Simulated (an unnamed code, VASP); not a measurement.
# TiO in VASP and in the unnamed code

```
Ti O
1.0
     3.05433   -0.05063    0.01186
    -1.57101    2.64985   -0.01394
     0.01267   -0.00987    3.27787
Ti O
1 1
Direct
  0.66200 0.29926 0.96752
  0.94628 0.96835 0.45193
```

Change from the starting cell: kmesh displaced: [6, 6, 6] Gamma-centred.

Alike in both runs: task single point; functional PBEsol; k mesh 6 × 6 × 6; occupations gaussian, width 0.1 eV; no spin polarisation.

|  | VASP | unnamed code |
| --- | --- | --- |
| version | VASP 6.6.1 | unnamed code |
| potentials or method | VASP PAW PBE potentials, release 64 (Ti_sv, O), cutoff 520 eV | scalar-relativistic, plane waves, PAW |
| valence electrons in the cell | 18 | 18 |

|  | VASP | unnamed code | unnamed code less VASP |
| --- | --- | --- | --- |
| gap on the k mesh at the Fermi level (eV) | 0.10 | 0.11 | +0.002 |
| least direct gap on the mesh (eV) | 0.33 | 0.33 | +0.006 |
| rms of the force components (eV/Å) | 0.200 | 0.197 | -0.0029 |

VASP's potentials were made for PBE, not for PBEsol. Atom by atom the forces differ by 0.005 eV/Å (rms over components).

Run times:

|  | VASP | unnamed code |
| --- | --- | --- |
| wall time | not given | 4.8 s |
| run on | 1 core | 1 thread |
| processor | Intel Xeon 6975P-C (Granite Rapids) | Intel Xeon Platinum 8259CL (Skylake/Cascade Lake) |
| launch command | `mpirun -np 1 vasp_std > vasp.out` | `dft run input.yaml --threads 1 --pin off --max-ram 2560MiB --backend cpu --events-out ev --progress --plain --runs-dir out` |

Each time is that of a single run on a host shared with other jobs, which can slow it. A run may also have computed things that aren't shown. The unnamed code was a development build.
